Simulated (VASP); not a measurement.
# Ti3GePt: single point with PBE

The system is Ti3GePt.

```xyz
5
Lattice="4.7780 0.0000 0.0000 0.0000 4.7780 0.0000 0.0000 0.0000 4.7780" Properties=species:S:1:pos:R:3 pbc="T T T"
Ti    2.3890    0.0000    2.3890
Ti    0.0000    2.3890    2.3890
Ti    2.3890    2.3890    0.0000
Ge    0.0000    0.0000    0.0000
Pt    2.3890    2.3890    2.3890
```

The cell was generated, and may not be a known phase.

```
Program             : VASP 6.6.1
Task                : single point
Functional          : PBE
Potentials or basis : VASP PAW PBE potentials, release 64 (Ti_sv, Ge_d, Pt)
Cutoff              : 500 eV
k mesh              : 4 × 4 × 4
Occupations         : gaussian, width 0.1 eV
Spin                : collinear spin
Starting moments    : [1.0, 1.0, 1.0, 0.0, 0.0] μB
```

```json
{"Pressure": "0.0 GPa", "Band gap on the k mesh": "zero (filled and empty bands overlap)", "Net moment": "0.00 μB per cell", "Valence electrons inside the program's atomic spheres": "Ti 10.17; Ge 12.07; Pt 9.98"}
```

Levels at points of the mesh, in eV from the Fermi level:
Spin up:
| k point | band 28 | band 29 | band 30 | band 31 | band 32 | band 33 |
| --- | --- | --- | --- | --- | --- | --- |
| (0.00, 0.00, 0.00) | -0.83 | -0.83 | 0.39 | 0.60 | 0.60 | 0.60 |
| (0.50, 0.00, 0.00) | -0.71 | -0.60 | -0.60 | -0.27 | 0.48 | 0.56 |
| (0.50, 0.50, 0.00) | -1.09 | -0.75 | -0.75 | 0.30 | 0.30 | 0.79 |
| (0.50, 0.50, 0.50) | -1.18 | -1.18 | -1.18 | 0.01 | 0.01 | 0.01 |
Spin down:
```
           k point  band 27  band 28  band 29  band 30  band 31  band 32  band 33  band 34
(0.00, 0.00, 0.00)    -0.83    -0.83    -0.83     0.39     0.60     0.60     0.60     1.67
(0.50, 0.00, 0.00)    -0.71    -0.71    -0.60    -0.60    -0.27     0.48     0.56     0.61
(0.50, 0.50, 0.00)    -1.45    -1.09    -0.75    -0.75     0.30     0.30     0.79     0.79
(0.50, 0.50, 0.50)    -2.41    -1.18    -1.18    -1.18     0.01     0.01     0.01     0.35
```

It took 120 s on 1 thread of Intel Xeon 8481C, with other jobs on the host, peak memory 0.28 GiB.

Caveat: spin-orbit coupling is left out, which moves the levels of the heavy elements.
